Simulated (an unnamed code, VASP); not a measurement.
# Two plane-wave programs on BN

```
B N
1.0
     2.61581    0.00000    0.00000
    -1.30790    2.16352    0.00000
     0.00000    0.00000    4.06374
B N
2 2
Cartesian
  1.3079 0.7201 4.0653
  0.0000 1.4434 2.0334
  1.3079 0.7314 2.5383
  0.0000 1.4321 0.5064
```

Change from the starting cell: strain +e along x and -e along y +0.0233, strain +e along z and -e/2 along x and y -0.0267.

Alike in both runs: functional LDA; k mesh 12 × 12 × 6; occupations gaussian, width 0.05 eV; no spin polarisation.

The unnamed code relaxed the structure, and its values are those at the end. VASP's run is a single point on that final structure, the one shown.

|  | VASP | unnamed code |
| --- | --- | --- |
| version | VASP 6.6.1 | unnamed code |
| potentials or method | VASP PAW LDA potentials, release 64 (B, N) | scalar-relativistic, plane waves, PAW |
| plane-wave cutoff (eV) | 520 | 520 |
| valence electrons in the cell | 16 | 16 |

|  | VASP | unnamed code | unnamed code less VASP |
| --- | --- | --- | --- |
| gap on the k mesh at the Fermi level (eV) | 4.97 | 5.00 | +0.027 |
| least direct gap on the mesh (eV) | 7.52 | 7.54 | +0.018 |
| pressure (GPa) | 2.6 | 1.7 | -0.95 |
| rms of the force components (eV/Å) | 0.005 | 0.001 | -0.0041 |

LDA's correlation is that of Perdew and Zunger in VASP and of Perdew and Wang (1992) in the unnamed code. The unnamed code's warnings: stress scf threshold loose.

Time and hardware:

- unnamed code: 47 s of wall time on 1 thread of an Arm Neoverse N1, started by `dft run input.yaml --threads 1 --pin off --max-ram 2048MiB --backend cpu --events-out ev --progress --plain --runs-dir out`.

Each run was timed once on a shared host, so it is rough. The unnamed code's time covers its whole relaxation, of 4 steps. The unnamed code was a development build.
